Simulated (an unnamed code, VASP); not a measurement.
## Two plane-wave programs on AlCu3

```
Al Cu
1.0
     3.58903    0.00000    0.00000
     0.00000    3.58903    0.00000
     0.00000    0.00000    3.58903
Al Cu
1 3
Direct
  0.00000 0.00000 0.00000
  0.50000 0.50000 0.00000
  0.50000 0.00000 0.50000
  0.00000 0.50000 0.50000
```

Alike in both runs: functional LDA; k mesh 12 × 12 × 12; occupations gaussian, width 0.1 eV; no spin polarisation.

The unnamed code relaxed the structure, and its values are those at the end. VASP's run is a single point on that final structure, the one shown.

```csv
,VASP,unnamed code
version,VASP 6.6.1,unnamed code
potentials or method,"VASP PAW LDA potentials, release 64 (Al, Cu)","scalar-relativistic, plane waves, PAW"
plane-wave cutoff (eV),600,520
valence electrons in the cell,36,60
```

```csv
,VASP,unnamed code,unnamed code less VASP
gap on the k mesh at the Fermi level (eV),none,none,-
pressure (GPa),0.6,0.0,-0.59
```

The unnamed code warns that its potentials were made for another functional, while VASP's fit it. LDA's correlation is that of Perdew and Zunger in VASP and of Perdew and Wang (1992) in the unnamed code. A gap of «none» marks a metal or a gap that the smearing closes. VASP's potentials hold 36 valence electrons a cell and the unnamed code's 60, so a difference there can come from the potentials and not from the codes.

Run times:

- unnamed code: 52 s of wall time on 2 threads of an Arm Neoverse N1, started by `dft run input.yaml --threads 2 --pin off --max-ram 4096MiB --backend cpu --events-out ev --progress --plain --runs-dir out`.

Each time is that of a single run on a shared host, so it is rough. The unnamed code's time covers its whole relaxation, of 5 steps. The unnamed code was a development build.
